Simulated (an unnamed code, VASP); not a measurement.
# GaSb3: VASP beside the unnamed code

File INCAR:

```
PREC = Accurate ; ENCUT = 500
EDIFF = 1E-6 ; ISMEAR = -1
SIGMA = 0.05 ; LREAL = F
LASPH = T ; NELM = 120
ALGO = Normal ; ISIF = 2
LWAVE = F ; LCHARG = F
GGA = PS ; NBANDS = 22
GGA_COMPAT = F
```

File KPOINTS:

```
regular mesh
0
Gamma
  6 6 6
```

File POSCAR:

```
GaSb3
1.0
    0.0000000000      3.7684700319      3.6559831000
    3.7684700319      0.0000000000      3.6559831000
    3.7684700319      3.7684700319      0.0000000000
Sb Ga
3 1
Direct
    0.5000000000      0.5000000000      0.5000000000
    0.7500000000      0.7500000000      0.7500000000
    0.2500000000      0.2500000000      0.2500000000
    0.0000000000      0.0000000000      0.0000000000
```

Contents of input.yaml:

```yaml
crystal:
  lattice:
    - [0.0, 3.7684700319, 3.6559831]
    - [3.7684700319, 0.0, 3.6559831]
    - [3.7684700319, 3.7684700319, 0.0]
  atoms:
    - { symbol: Sb, position: [0.5, 0.5, 0.5] }
    - { symbol: Sb, position: [0.75, 0.75, 0.75] }
    - { symbol: Sb, position: [0.25, 0.25, 0.25] }
    - { symbol: Ga, position: [0.0, 0.0, 0.0] }
kpoints:
  mp_grid: { grid: [6, 6, 6] }
  band_path:
    path:
      - [0.0, 0.0, 0.0]
      - [0.0, 0.5, 0.5]
      - [0.2656206173, 0.5, 0.7656206173]
      - [0.3828103086, 0.3828103086, 0.7656206173]
      - [0.0, 0.0, 0.0]
      - [-0.5, -0.5, 0.0]
      - [-0.3828103086, -0.3828103086, 0.2343793827]
      - [0.0, 0.0, 0.5]
    npoints: 12
scf:
  occupations: { method: fermi_dirac, width: 0.05 }
hamiltonian:
  xc: pbesol
  pseudopotentials: { kind: all_electron, lapw: { basis_error: 0.002 } }
output:
  forces: true
  stress: true
  eigenvalues: true
```

Change from the starting cell: strain_z_fixed_volume = -0.02.

Alike in both runs: functional PBEsol; k mesh 6 × 6 × 6; occupations fermi-dirac, width 0.05 eV; no spin polarisation.

|  | VASP | unnamed code |
| --- | --- | --- |
| version | VASP 6.6.1 | unnamed code |
| potentials or method | VASP PAW PBE potentials, release 64 (Sb, Ga_d), cutoff 500 eV | all-electron LAPW, scalar-relativistic |
| task | single point | band structure |

VASP gave:

| Property | Result |
| --- | --- |
| gap on the k mesh at the Fermi level (eV) | none |
| pressure (GPa) | -3.4 |
| traceless stress, the component that is largest in VASP (GPa) | -0.09 |

Task: What did the unnamed code give for the same quantities?

Result: gap on the k mesh at the Fermi level (eV): none; pressure (GPa): -3.4; traceless stress, the component that is largest in VASP (GPa): -0.10.

VASP's potentials were made for PBE, not for PBEsol. A gap of «none» marks a metal or a gap that the smearing closes. The unnamed code ran all-electron here, and VASP with PAW potentials.

Neither program's run includes spin-orbit coupling.

Cost of the runs:

|  | VASP | unnamed code |
| --- | --- | --- |
| wall time | not given | 20 s |
| run on | 1 core | 2 threads |
| processor | Intel Xeon 8259CL | Arm Neoverse V2 |
| launch command | `mpirun -np 1 vasp_std > vasp.out` | `dft run input.yaml --threads 2 --pin off --max-ram 8192MiB --backend cpu --events-out ev --progress --plain --runs-dir out` |

Each time is that of a single run on a shared host, so it is rough. A run may also have computed things that aren't shown. The unnamed code was a development build.
